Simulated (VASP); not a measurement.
Wanted: the native input for a VASP 6.6.1 run.

```yaml
Task: single point
Functional: r2SCAN
Potentials_or_basis: VASP PAW PBE potentials, release 64 (N)
Cutoff: 580 eV
k_mesh: 1 × 1 × 1
Occupations: gaussian, width 0.01 eV
Spin: no spin polarisation
Dipole_correction: no
Further_INCAR_settings: ALGO = Normal; EDIFF = 1e-06; NBANDS = 12
```

N2, in a box:

```
N
1.0
    10.00000    0.00000    0.00000
     0.00000   10.50000    0.00000
     0.00000    0.00000   11.00000
N
2
Direct
  0.50000 0.50000 0.45000
  0.50000 0.50000 0.55000
```

These files were run (other wordings do the same):

POSCAR

```
N
1.0
   10.0000000000      0.0000000000      0.0000000000
    0.0000000000     10.5000000000      0.0000000000
    0.0000000000      0.0000000000     11.0000000000
N
2
Direct
    0.5000000000      0.5000000000      0.4500025919
    0.5000000000      0.5000000000      0.5499974081
```

INCAR.step1

```
SYSTEM = N
  ALGO = Normal
  EDIFF = 1E-5
  ENCUT = 580
  GGA = PE
  GGA_COMPAT = .False.
  ISMEAR = 0
  LASPH = .True.
  LCHARG = .False.
  LREAL = .False.
  LWAVE = .True.
  NBANDS = 12
  NELM = 120
  NELMDL = -8
  PREC = Accurate
  SIGMA = 0.01
```

INCAR.step2

```
SYSTEM = N
  ALGO = Normal
  EDIFF = 1E-6
  ENCUT = 580
  GGA_COMPAT = .False.
  ISIF = 2
  ISMEAR = 0
  ISTART = 1
  LASPH = .True.
  LCHARG = .False.
  LMIXTAU = .True.
  LREAL = .False.
  LWAVE = .False.
  METAGGA = R2SCAN
  NBANDS = 12
  NELM = 120
  PREC = Accurate
  SIGMA = 0.01
```

KPOINTS

```
k-points
0
Gamma
  1 1 1
  0 0 0
```

Potentials or basis: VASP PAW PBE potentials, release 64 (N).

Launch:

```sh
$ cat potpaw_PBE.64/N/POTCAR > POTCAR
$ cp INCAR.step1 INCAR
$ mpirun -np 1 vasp_gam > vasp.out
$ cp INCAR.step2 INCAR
$ mpirun -np 1 vasp_gam > vasp.out
```

Results of the run:

* Largest force: 1.010 eV/Å
* Gap between the frontier levels: 9.00 eV

Caveat: the standard files for N, O and F lose accuracy on very short bonds; the PAW data sets were made with another functional, which shifts forces and pressure a little.

It took 5.4 min on 1 thread of Intel(R) Xeon(R) Platinum 8259CL CPU @ 2.50GHz (Skylake/Cascade Lake), with other jobs on the host, peak memory 1.2 GiB.
